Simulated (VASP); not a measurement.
# MgS (P6_3mc) in VASP: a series of runs

The runs below take MgS through single point, with HSE06.

All numbers are computed with VASP 6.6.1; they aren't measurements. Logs are shortened: lines on timing, memory, paths and dates and some standing lists are left out, and cuts for length are marked.

**1. The cell of the first run**

Symmetry: P6_3mc, No. 186, hexagonal system. The conventional cell has a = 4.029 Å, b = 4.029 Å, c = 6.454 Å, α = 90.00°, β = 90.00°, γ = 120.00°. Within 3.2 Å of Mg (site symmetry 3m) lie 4 S at 2.45 to 2.46 Å. S (site symmetry 3m) has 4 Mg at 2.45 to 2.46 Å within 3.2 Å.

**2. Single point, HSE06**

Contents of POSCAR:

```
MgS
1.0
    4.0286256282      0.0000000000      0.0000000000
   -2.0143128141      3.4888921364      0.0000000000
    0.0000000000      0.0000000000      6.4543928025
Mg S
2 2
Direct
    0.3333333333      0.6666666667     -0.0028727188
    0.6666666667      0.3333333333      0.4971272812
    0.3333333333      0.6666666667      0.3778727188
    0.6666666667      0.3333333333      0.8778727188
```

Contents of INCAR.step1:

```
SYSTEM = MgS
ALGO = Normal ; EDIFF = 1E-5
ENCUT = 520 ; GGA = PE
ISIF = 2 ; ISMEAR = 0
LASPH = .True. ; LCHARG = .False.
LREAL = .False. ; LWAVE = .True.
NBANDS = 16 ; NELM = 100
PREC = Accurate ; SIGMA = 0.01
```

Contents of INCAR.step2:

```
SYSTEM = MgS
ALGO = Normal ; EDIFF = 1E-6
ENCUT = 520 ; GGA = PE
HFSCREEN = 0.2079 ; ISIF = 2
ISMEAR = 0 ; ISTART = 1
LASPH = .True. ; LCHARG = .False.
LHFCALC = .True. ; LREAL = .False.
LWAVE = .False. ; NBANDS = 16
NELM = 100 ; PREC = Accurate
PRECFOCK = Normal ; SIGMA = 0.01
```

Contents of KPOINTS:

```
k-points
0
Gamma
  6 6 4
  0 0 0
```

Potentials or basis: VASP PAW PBE potentials, release 64 (Mg, S).

The run is started by

```console
cat potpaw_PBE.64/Mg/POTCAR potpaw_PBE.64/S/POTCAR > POTCAR
cp INCAR.step1 INCAR
mpirun -np 1 vasp_std > vasp.out
cp INCAR.step2 INCAR
mpirun -np 1 vasp_std > vasp.out
```

OUTCAR:

```text
SYSTEM = MgS
   EDIFF = 1E-6
   ENCUT = 520
   GGA = PE
   HFSCREEN = 0.2079
   ISIF = 2
   ISMEAR = 0
   ISTART = 1
   LASPH = .True.
   LHFCALC = .True.
   LREAL = .False.
   NELM = 100
   PREC = Accurate
   PRECFOCK = Normal

 ion  position               nearest neighbor table
   1  0.333  0.667  0.997-   4 2.45   4 2.45   4 2.45   3 2.46
   2  0.667  0.333  0.497-   3 2.45   3 2.45   3 2.45   4 2.46
   3  0.333  0.667  0.378-   2 2.45   2 2.45   2 2.45   1 2.46
   4  0.667  0.333  0.878-   1 2.45   1 2.45   1 2.45   2 2.46

  LATTYP: Found a hexagonal cell.
 ALAT       =     4.0286256282
 C/A-ratio  =     1.6021326870

  Lattice vectors:

 A1 = (   4.0286256282,   0.0000000000,   0.0000000000)
 A2 = (  -2.0143128141,   3.4888921364,   0.0000000000)
 A3 = (   0.0000000000,   0.0000000000,   6.4543928025)

Analysis of symmetry for initial positions (statically):
=====================================================================
 Subroutine PRICEL returns:
 Original cell was already a primitive cell.

 Routine SETGRP: Setting up the symmetry group for a
 hexagonal supercell.

 Subroutine GETGRP returns: Found 12 space group operations
 (whereof  6 operations were pure point group operations)
 out of a pool of 24 trial point group operations.

The static configuration has the point symmetry C_3v.
 The point group associated with its full space group is C_6v.

Analysis of symmetry for dynamics (positions and initial velocities):
=====================================================================
 Subroutine PRICEL returns:
 Original cell was already a primitive cell.

 Routine SETGRP: Setting up the symmetry group for a
 hexagonal supercell.

 Subroutine GETGRP returns: Found 12 space group operations
 (whereof  6 operations were pure point group operations)
 out of a pool of 24 trial point group operations.

The dynamic configuration has the point symmetry C_3v.
 The point group associated with its full space group is C_6v.

 Subroutine INISYM returns: Found 12 space group operations
 (whereof  6 operations are pure point group operations),
 and found     1 'primitive' translations

----------------------------------------------------------------------------------------

                                     Primitive cell

  volume of cell :      90.7193

  direct lattice vectors                    reciprocal lattice vectors
     4.028625628  0.000000000  0.000000000     0.248223611  0.143311969  0.000000000
    -2.014312814  3.488892136  0.000000000     0.000000000  0.286623937  0.000000000
     0.000000000  0.000000000  6.454392803     0.000000000  0.000000000  0.154933242

  length of vectors
     4.028625628  4.028625628  6.454392803     0.286623937  0.286623937  0.154933242

  position of ions in fractional coordinates (direct lattice)
     0.333333333  0.666666667  0.997127281
     0.666666667  0.333333333  0.497127281
     0.333333333  0.666666667  0.377872719
     0.666666667  0.333333333  0.877872719

  ion indices of the primitive-cell ions
   primitive index   ion index
                 1           1
                 2           2
                 3           3
                 4           4

----------------------------------------------------------------------------------------

 KPOINTS: k-points

Automatic generation of k-mesh.
 Grid dimensions read from file:
 generate k-points for:    6    6    4

 Generating k-lattice:

  Cartesian coordinates                     Fractional coordinates (reciprocal lattice)
     0.041370602  0.023885328  0.000000000     0.166666667  0.000000000  0.000000000
     0.000000000  0.047770656  0.000000000     0.000000000  0.166666667  0.000000000
     0.000000000  0.000000000  0.038733310     0.000000000  0.000000000  0.250000000

  Length of vectors
     0.047770656  0.047770656  0.038733310

  Shift w.r.t. Gamma in fractional coordinates (k-lattice)
     0.000000000  0.000000000  0.000000000

 Subroutine IBZKPT returns following result:
 ===========================================

 Found     21 irreducible k-points:

 Following reciprocal coordinates:
            Coordinates               Weight
  0.000000  0.000000  0.000000      1.000000
  0.166667  0.000000  0.000000      6.000000
  0.333333  0.000000  0.000000      6.000000
  0.500000  0.000000  0.000000      3.000000
  0.166667  0.166667  0.000000      6.000000
  0.333333  0.166667  0.000000     12.000000
[... 13 lines left out ...]
  0.333333  0.166667  0.500000     12.000000
  0.333333  0.333333  0.500000      2.000000
   k-points           NKPTS =     21   k-points in BZ     NKDIM =    144   number of bands    NBANDS=     16
   number of dos      NEDOS =    301   number of ions     NIONS =      4
   total plane-waves  NPLWV =  43200
   dimension x,y,z NGX =    30 NGY =   30 NGZ =   48
   dimension x,y,z NGXF=    60 NGYF=   60 NGZF=   96
   ions per type =               2   2
   NGX,Y,Z   is equivalent  to a cutoff of  12.38, 12.38, 12.36 a.u.
   NGXF,Y,Z  is equivalent  to a cutoff of  24.76, 24.76, 24.73 a.u.
 SYSTEM =  MgS
   PREC   = accura    normal or accurate (medium, high low for compatibility)
   ISTART =      1    job   : 0-new  1-cont  2-samecut
   ICHARG =      0    charge: 1-file 2-atom 10-const
   ISPIN  =      1    spin polarized calculation?
   LNONCOLLINEAR =      F non collinear calculations
   LSORBIT =      F    spin-orbit coupling
   LASPH  =      T    aspherical Exc in radial PAW
   ENCUT  =  520.0 eV  38.22 Ry    6.18 a.u.   7.49  7.49 12.00*2*pi/ulx,y,z
   NELM   =    100;   NELMIN=  2; NELMDL=  0     # of ELM steps
   EDIFF  = 0.1E-05   stopping-criterion for ELM
   LREAL  =      F    real-space projection
   EDIFFG = 0.1E-04   stopping-criterion for IOM
   NSW    =      0    number of steps for IOM
   IBRION =     -1    ionic relax: 0-MD 1-quasi-New 2-CG
   NFREE  =      0    steps in history (QN), initial steepest desc. (CG)
   ISIF   =      2    stress and relaxation
   ISYM   =      3    0-nonsym 1-usesym 2-fastsym
   POTIM  = 0.5000    time-step for ionic-motion
   TEBEG  =    0.0;   TEEND  =   0.0 temperature during run
   PSTRESS=    0.0 pullay stress
   NELECT =      16.0000    total number of electrons
   NUPDOWN=      -1.0000    fix difference up-down
   EMIN   =  10.00;   EMAX   =-10.00  energy-range for DOS
   EFERMI =   0.00;   METHOD = LEGACY
   ISMEAR =     0;   SIGMA  =   0.01  broadening in eV -4-tet -1-fermi 0-gaus
   EFERMI_NEDOS =   21; number of points for ismear=-14 and -15
   IALGO  =     38    algorithm
   IMIX   =      1    mixing-type and parameters
     AMIX     =   0.40;   BMIX     =  1.00
     AMIX_MAG =   1.60;   BMIX_MAG =  1.00
  volume/ion in A,a.u.               =      22.68       153.05
  Fermi-wavevector in a.u.,A,eV,Ry     =   0.918082  1.734924 11.468008  0.842875
  Thomas-Fermi vector in A             =   2.043124
   LORBIT       =      0    0 simple, 1 ext, 2 COOP (PROOUT), +10 PAW based schemes
   GGA     = PE    functional components
   LHFCALC =     T    Hartree Fock is set to
   PRECFOCK=normal    Normal, Fast or Accurate (Low or Medium for compatibility)
   ENCUT4O =  -1.0   cutoff for four orbital integrals eV
   NKREDX  =     1    reduce k-point grid by
   NKREDY  =     1    reduce k-point grid by
   NKREDZ  =     1    reduce k-point grid by
   AEXX    =    0.2500 exact exchange contribution
   HFSCREEN=    0.2079 screening length (either q_TF or 0.3 A-1)
   HFSCREENC=   0.2079 screening length for correlation (either q_TF or 0.3 A-1)
   ENCUTFOCK=  -1.0 apply spherical cutoff to Coloumb kernel
   IVDW    =     0    specifies the selected vdW correction
   LEPSILON=     F    determine dielectric tensor
   LRPA    =     F    only Hartree local field effects (RPA)
 non-spin polarized calculation
 Gauss-broadening in eV      SIGMA  =   0.01
  energy-cutoff  :      520.00
  volume of cell :       90.72
 maximum number of plane-waves:      2463
 NGX is ok and might be reduce to    30

 number of electron      16.0000003 magnetization

 Free energy of the ion-electron system (eV)
  ---------------------------------------------------
  ext. energy  EPLUGINS =         0.00000000
  ---------------------------------------------------
  free energy    TOTEN  =       -19.72981540 eV

  energy without entropy =      -19.72981540  energy(sigma->0) =      -19.72981540

 E-fermi :   0.5186     XC(G=0):  -7.0123

 val. band max:        0.4345338741   @ k =   0.0000   0.0000   0.0000
 cond. band min:       4.9505799201   @ k =   0.0000   0.0000   0.0000
 fundamental gap:      4.5160460459
 Fermi energy:         0.5186410889

 k-point     1 :       0.0000    0.0000    0.0000
  band No.  band energies     occupation
      1     -12.1045      2.00000
      2     -11.3092      2.00000
      3      -3.0422      2.00000
      4      -0.1389      2.00000
      5      -0.1389      2.00000
      6       0.3157      2.00000
[... 8 lines left out ...]
     15      10.2480      0.00000
     16      10.8520      0.00000

 k-point     2 :       0.1667    0.0000    0.0000
  band No.  band energies     occupation
      1     -11.9579      2.00000
      2     -11.2380      2.00000
      3      -2.8079      2.00000
      4      -0.9435      2.00000
      5      -0.5033      2.00000
      6      -0.3607      2.00000
[... 8 lines left out ...]
     15      10.3676      0.00000
     16      10.4300      0.00000

 k-point     3 :       0.3333    0.0000    0.0000
  band No.  band energies     occupation
      1     -11.6094      2.00000
      2     -11.1181      2.00000
      3      -2.3405      2.00000
      4      -2.0615      2.00000
      5      -1.6580      2.00000
      6      -0.7173      2.00000
[... 8 lines left out ...]
     15      10.3676      0.00000
     16      11.9515      0.00000
[... 305 lines left out ...]
 k-point    20 :       0.3333    0.1667    0.5000
  band No.  band energies     occupation
      1     -11.2364      2.00000
      2     -11.2364      2.00000
      3      -2.6781      2.00000
      4      -2.6781      2.00000
      5      -1.0758      2.00000
      6      -1.0758      2.00000
[... 8 lines left out ...]
     15      11.1682      0.00000
     16      11.1682      0.00000

 k-point    21 :       0.3333    0.3333    0.5000
  band No.  band energies     occupation
      1     -11.1671      2.00000
      2     -11.1671      2.00000
      3      -2.5545      2.00000
      4      -2.5545      2.00000
      5      -1.6759      2.00000
      6      -1.6759      2.00000
[... 8 lines left out ...]
     15      11.0176      0.00000
     16      11.0176      0.00000

------------------------ aborting loop because EDIFF is reached ----------------------------------------

  FORCE on cell =-STRESS in cart. coord.  units (eV):
  Direction    XX          YY          ZZ          XY          YZ          ZX
  --------------------------------------------------------------------------------------
  -------------------------------------------------------------------------------------
  Total       -0.0798472     -0.0798472     -0.0978318      0.0000000      0.0000000      0.0000000
  in kB       -1.4101663     -1.4101663     -1.7277886      0.0000000      0.0000000      0.0000000
  external PRESSURE =      -1.5160404 kB  Pullay stress =       0.0000000 kB

 VOLUME and BASIS-vectors are now :
 -----------------------------------------------------------------------------
  energy-cutoff  :      520.00
  volume of cell :       90.72
      direct lattice vectors                 reciprocal lattice vectors
     4.028625628  0.000000000  0.000000000     0.248223611  0.143311969  0.000000000
    -2.014312814  3.488892136  0.000000000     0.000000000  0.286623937  0.000000000
     0.000000000  0.000000000  6.454392803     0.000000000  0.000000000  0.154933242

 POSITION                                       TOTAL-FORCE (eV/Angst)
 -----------------------------------------------------------------------------------
     -0.00000      2.32593      6.43585        -0.000000     -0.000000     -0.000957
      2.01431      1.16296      3.20865        -0.000000      0.000000     -0.000957
     -0.00000      2.32593      2.43894        -0.000000      0.000000      0.000957
      2.01431      1.16296      5.66614         0.000000     -0.000000      0.000957
 -----------------------------------------------------------------------------------
    total drift:                                0.000000      0.000000      0.000159

  FREE ENERGIE OF THE ION-ELECTRON SYSTEM (eV)
  ---------------------------------------------------
  free  energy   TOTEN  =       -19.7298153989 eV

  energy  without entropy=      -19.7298153989  energy(sigma->0) =      -19.72981540
```

It took 47 min on 1 thread of Oxide Virtual Turin-like, shared host; peak memory 0.32 GiB.

What came out:

| Property | Result |
| --- | --- |
| Free energy | -19.7298 eV |
| Pressure | -0.2 GPa |
| Band gap on the k mesh | 4.52 eV |

Caveat: the structure was generated, so it needn't be the stable form of MgS; the PAW data sets were made with another functional, which shifts forces and pressure a little.

**3. Single point, HSE06 (epitaxial xy strain -4.0%)**

Contents of POSCAR:

```
MgS
1.0
    3.8674806031      0.0000000000      0.0000000000
   -1.9337403015      3.3493364509      0.0000000000
    0.0000000000      0.0000000000      6.6871529858
Mg S
2 2
Direct
    0.3333333333      0.6666666667      0.0050269454
    0.6666666667      0.3333333333      0.5050269454
    0.3333333333      0.6666666667      0.3699730546
    0.6666666667      0.3333333333      0.8699730546
```

Contents of INCAR.step1:

```
  PREC = Accurate
  ENCUT = 520
  EDIFF = 1E-5
  ISMEAR = 0
  SIGMA = 0.01
  LREAL = False
  LASPH = True
  NELM = 80
  ALGO = Normal
  ISIF = 2
  LWAVE = True
  LCHARG = False
  GGA = PE
  NBANDS = 16
```

Contents of INCAR.step2:

```
  PREC = Accurate
  ENCUT = 520
  EDIFF = 1E-6
  ISMEAR = 0
  SIGMA = 0.01
  LREAL = False
  LASPH = True
  NELM = 80
  ALGO = Normal
  ISIF = 2
  LWAVE = False
  LCHARG = False
  GGA = PE
  LHFCALC = True
  HFSCREEN = 0.2079
  PRECFOCK = Normal
  ISTART = 1
  NBANDS = 16
```

Contents of KPOINTS:

```
regular mesh
0
Gamma
  6 6 4
```

Potentials or basis: VASP PAW PBE potentials, release 64 (Mg, S).

The run is started by

```console
cat potpaw_PBE.64/Mg/POTCAR potpaw_PBE.64/S/POTCAR > POTCAR
cp INCAR.step1 INCAR
mpirun -np 1 vasp_std > vasp.out
cp INCAR.step2 INCAR
mpirun -np 1 vasp_std > vasp.out
```

Wall time 57 min (1 thread of Oxide Virtual Turin-like, shared host); peak memory 0.31 GiB.

The run converged. Its results:

```yaml
Free_energy: -19.6357 eV
Pressure: 2.8 GPa
Largest_force: 0.006 eV/Å
Band_gap_on_the_k_mesh: 4.59 eV
```

Forces in eV/Å, atoms in the order of the input:
```
Mg   0.000  0.000 -0.006
Mg   0.000  0.000 -0.006
S    0.000  0.000  0.006
S    0.000  0.000  0.006
```

Stress tensor (GPa, compression positive):
```
 4.27  0.00  0.00
 0.00  4.27  0.00
 0.00  0.00 -0.15
```

Levels at points of the mesh, in eV from the valence-band top:
```csv
k point,band 4,band 5,band 6,band 7,band 8,band 9,band 10,band 11,band 12,band 13
"(0.00, 0.00, 0.00)",-0.40,-0.35,-0.35,0.00,0.00,4.59,6.37,8.83,9.17,9.17
"(0.50, 0.00, 0.00)",-2.91,-2.21,-1.19,-1.17,-0.49,5.89,6.01,7.00,8.86,9.36
"(0.00, 0.00, 0.50)",-2.41,-0.18,-0.18,-0.18,-0.18,6.39,6.39,8.57,8.57,9.32
"(0.50, 0.00, 0.50)",-3.52,-1.17,-1.17,-0.85,-0.85,5.52,5.52,7.41,7.41,10.57
```

Caveat: the cell differs from its parent crystal (epitaxial xy strain -4.0%); the structure was generated, so it needn't be the stable form of MgS; the PAW data sets were made with another functional, which shifts forces and pressure a little.
